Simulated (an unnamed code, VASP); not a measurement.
## One calculation of Ge, two programs

File INCAR:

```
SYSTEM = Ge
PREC     = Accurate       ! precision mode
ENCUT    = 410            ! plane-wave cutoff, eV
EDIFF    = 1E-8           ! SCF threshold, eV
ISMEAR   = -1             ! smearing method
SIGMA    = 0.05           ! smearing width, eV
LREAL    = .False.        ! projectors in reciprocal space
LASPH    = .True.         ! aspherical terms in the spheres
NELM     = 120            ! most SCF steps
ALGO     = Normal         ! electronic algorithm
ISIF     = 2              ! what is computed and relaxed
LWAVE    = .False.        ! write WAVECAR
LCHARG   = .False.        ! write CHGCAR
GGA      = PE             ! functional
LEFG     = .True.       
NBANDS   = 21             ! bands
GGA_COMPAT= .False.
```

File KPOINTS:

```
Automatic mesh
0
Gamma
  10 10 10
  0 0 0
```

The input POSCAR:

```
Ge
1.0
    0.0000000000      2.8853454000      2.8287700000
    2.8853454000      0.0000000000      2.8287700000
    2.8853454000      2.8853454000      0.0000000000
Ge
2
Direct
    0.5000000000      0.5000000000      0.5000000000
    0.7500000000      0.7500000000      0.7500000000
```

Input for the unnamed code:

```yaml
crystal:
  lattice:
    - [0.0, 2.8853454, 2.82877]
    - [2.8853454, 0.0, 2.82877]
    - [2.8853454, 2.8853454, 0.0]
  atoms:
    - { symbol: Ge, position: [0.5, 0.5, 0.5] }
    - { symbol: Ge, position: [0.75, 0.75, 0.75] }
kpoints:
  mp_grid: { grid: [10, 10, 10] }
scf:
  occupations: { method: fermi_dirac, width: 0.05 }
hamiltonian:
  xc: pbe
  pseudopotentials: { kind: all_electron, datasets: crystal }
output:
  forces: true
  stress: true
  eigenvalues: true
  efg: { contact_densities: true }
```

Change from the starting cell: equal xx and yy strain of +2 %, crystal datasets.

Alike in both runs: task electric field gradients; functional PBE; k mesh 10 × 10 × 10; occupations fermi-dirac, width 0.05 eV; no spin polarisation.

|  | VASP | unnamed code |
| --- | --- | --- |
| version | VASP 6.6.1 | unnamed code |
| potentials or method | VASP PAW PBE potentials, release 64 (Ge_d), cutoff 410 eV | all-electron PAW with datasets made for the crystal, scalar-relativistic |

VASP gave:

```
size of Vzz on the site where it differs most (V/Å²) : 1.2
```

Task: What did the unnamed code give for the same quantities?

Result: Size of Vzz on the site where it differs most (V/Å²): 1.4.

The unnamed code ran all-electron here, and VASP with PAW potentials.

How long it took:

- unnamed code: 4.4 s of wall time on 1 thread of an Arm Neoverse V2, started by `dft run input.yaml --threads 1 --pin off --max-ram 3072MiB --backend cpu --events-out ev --progress --plain --runs-dir out`.

Each run was timed once on a shared host, so it is rough. A time includes anything else that the run computed. The unnamed code was a development build. These times show the scale of the cost.
